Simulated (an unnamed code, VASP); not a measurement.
**Al: VASP beside the unnamed code**

```
Al
1.0
     0.00000    2.02500    2.02500
     2.02500    0.00000    2.02500
     2.02500    2.02500    0.00000
Al
1
Cartesian
  0.0000 0.0000 0.0000
```

Alike in both runs: task relaxation of cell and atoms; functional PBE; k mesh 34 × 34 × 34; occupations gaussian, width 0.1 eV; no spin polarisation.

|  | VASP | unnamed code |
| --- | --- | --- |
| version | VASP 6.6.1 | unnamed code |
| potentials or method | VASP PAW PBE potentials, release 64 (Al) | scalar-relativistic, plane waves, PAW |
| plane-wave cutoff (eV) | 600 | 420 |
| valence electrons in the cell | 3 | 3 |

|  | VASP | unnamed code | unnamed code less VASP |
| --- | --- | --- | --- |
| gap on the k mesh at the Fermi level, each at its own relaxed structure (eV) | none | none | - |
| relaxed volume (Å³/atom) | 16.48 | 16.49 | +0.009 |
| relaxed length of the cell vector where the two differ most in proportion (Å) | 2.856 | 2.857 | +0.0005 |

A gap of «none» marks a metal or a gap that the smearing closes.

Cost of the runs:

- unnamed code: 3 s of wall time on 8 threads of an Intel Xeon 6975P-C (Granite Rapids), started by `dft run input.yaml --threads 8 --pin off --max-ram 16384MiB --backend cpu --events-out ev --progress --plain --runs-dir out`.

Each time is that of a single run on a shared host, so it is rough. The unnamed code's time covers its whole relaxation, of 4 steps. The unnamed code was a development build.
